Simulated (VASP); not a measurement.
Wanted: the native input for a VASP 6.6.1 run.

```yaml
Task: single point
Functional: PBE
Potentials_or_basis: VASP PAW PBE potentials, release 64 (Na_pv, F)
Cutoff: 520 eV
k_mesh: 6 × 6 × 4
Occupations: gaussian, width 0.01 eV
Spin: no spin polarisation
Dipole_correction: no
Further_INCAR_settings: ALGO = Normal; EDIFF = 1e-06; NBANDS = 22
```

The structure of NaF lies in POSCAR:

```
NaF
1.0
    3.9021888930      0.0000000000      0.0000000000
   -1.9510944465      3.3793947117      0.0000000000
    0.0000000000      0.0000000000      4.6085776463
Na F
2 2
Direct
    0.3333333333      0.6666666667     -0.0624981074
    0.6666666667      0.3333333333      0.4375018926
    0.3333333333      0.6666666667      0.4374981074
    0.6666666667      0.3333333333      0.9374981074
```

These files were run (other wordings do the same):

INCAR

```
  PREC = Accurate
  ENCUT = 520
  EDIFF = 1E-6
  ISMEAR = 0
  SIGMA = 0.01
  LREAL = F
  LASPH = T
  NELM = 80
  ALGO = Normal
  ISIF = 2
  LWAVE = F
  LCHARG = F
  GGA = PE
  NBANDS = 22
```

KPOINTS

```
regular mesh
0
Gamma
  6 6 4
```

Potentials or basis: VASP PAW PBE potentials, release 64 (Na_pv, F).

Command:

```console
$ cat potpaw_PBE.64/Na_pv/POTCAR potpaw_PBE.64/F/POTCAR > POTCAR
$ mpirun -np 1 vasp_std > vasp.out
```

Results of the run:

```
Pressure               : 1.1 GPa
Band gap on the k mesh : 5.58 eV
```

Caveat: the structure was generated, so it needn't be the stable form of NaF.

Run time: 13 s on 1 thread of Intel(R) Xeon(R) 6975P-C (Granite Rapids) (shared host), peak memory 0.17 GiB.
